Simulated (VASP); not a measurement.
Runs of VASP 6.6.1 on I. Symmetry: Cmce, No. 64, orthorhombic system. The conventional cell has a = 7.740 Å, b = 4.625 Å, c = 9.889 Å, α = 90.00°, β = 90.00°, γ = 90.00°. I (site symmetry m) has 3 I at 2.77 to 3.46 Å within 3.7 Å. 

```tsv
k mesh	cutoff (eV)	smearing	gap on the mesh (eV)	pressure (GPa)
8 × 8 × 4	550	methfessel-paxton 0.03 eV	1.21	-0.1
4 × 4 × 2	520	fermi-dirac 0.1 eV	1.21	(a)
8 × 8 × 4	550	methfessel-paxton 0.1 eV	1.21	-0.1
12 × 12 × 5	550	fermi-dirac 0.05 eV	1.20	-0.1
```

Alike in all rows: task single point; level r2SCAN; potentials or basis VASP PAW PBE potentials, release 64 (I); no spin polarisation; cell as given.

**Question.** Estimate the missing entries.

**Answer.** (a) 0.0.

Caveats: the PAW data sets were made with another functional, which shifts forces and pressure a little; spin-orbit coupling is left out, which moves the levels of the heavy elements.

A k mesh can miss the band edges, and the runs leave out spin-orbit coupling on I.

Cost: 4 timed runs behind this (r2SCAN single point; inputs of 4 atoms) took 4.1 to 25 min of wall time each, on one MPI rank of various AMD EPYC and Intel Xeon processors. Launch command: `mpirun -np 1 vasp_std > vasp.out`. The hosts were shared with other jobs, which can slow a run.
